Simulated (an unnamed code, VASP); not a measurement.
# GeS: VASP beside the unnamed code

```xyz
8
Lattice="10.4700 0.0000 0.0000 0.0000 3.6410 0.0000 0.0000 0.0000 4.2540" Properties=species:S:1:pos:R:3 pbc="T T T"
Ge    6.4969    0.9103    1.5765
Ge    9.2081    2.7308    3.7035
Ge    1.2619    0.9103    0.5505
Ge    3.9731    2.7308    2.6775
S     8.9061    0.9103    2.0931
S     6.7989    2.7308   -0.0339
S     3.6711    0.9103    4.2880
S     1.5639    2.7308    2.1609
```

Change from the starting cell: z stretched by -1 %, then relaxed in part.

Alike in both runs: functional PBE; k mesh 5 × 12 × 10; occupations fermi-dirac, width 0.02 eV; no spin polarisation.

The unnamed code relaxed the structure, and its values are those at the end. VASP's run is a single point on that final structure, the one shown.

|  | VASP | unnamed code |
| --- | --- | --- |
| version | VASP 6.6.1 | unnamed code |
| potentials or method | VASP PAW PBE potentials, release 64 (Ge_d, S) | plane-wave PAW, scalar-relativistic |
| plane-wave cutoff (eV) | 500 | 420 |
| valence electrons in the cell | 80 | 80 |

|  | VASP | unnamed code | unnamed code less VASP |
| --- | --- | --- | --- |
| gap on the k mesh at the Fermi level (eV) | 0.95 | 0.96 | +0.008 |
| pressure (GPa) | 2.1 | 2.2 | +0.09 |
| rms of the force components (eV/Å) | 0.006 | 0.006 | -0.0001 |

The unnamed code's warnings: stress scf threshold loose.

Time and hardware:

|  | VASP | unnamed code |
| --- | --- | --- |
| wall time | not given | 145 s |
| run on | 1 core | 1 thread |
| processor | Intel Xeon 6975P-C (Granite Rapids) | Intel Xeon Platinum 8259CL (Skylake/Cascade Lake) |
| launch command | `mpirun -np 1 vasp_std > vasp.out` | `dft run input.yaml --threads 1 --pin off --max-ram 3072MiB --backend cpu --events-out ev --progress --plain --runs-dir out` |

Each time is that of a single run on a host shared with other jobs, which can slow it. The unnamed code's time covers its whole relaxation, of 3 steps. The unnamed code was a development build.
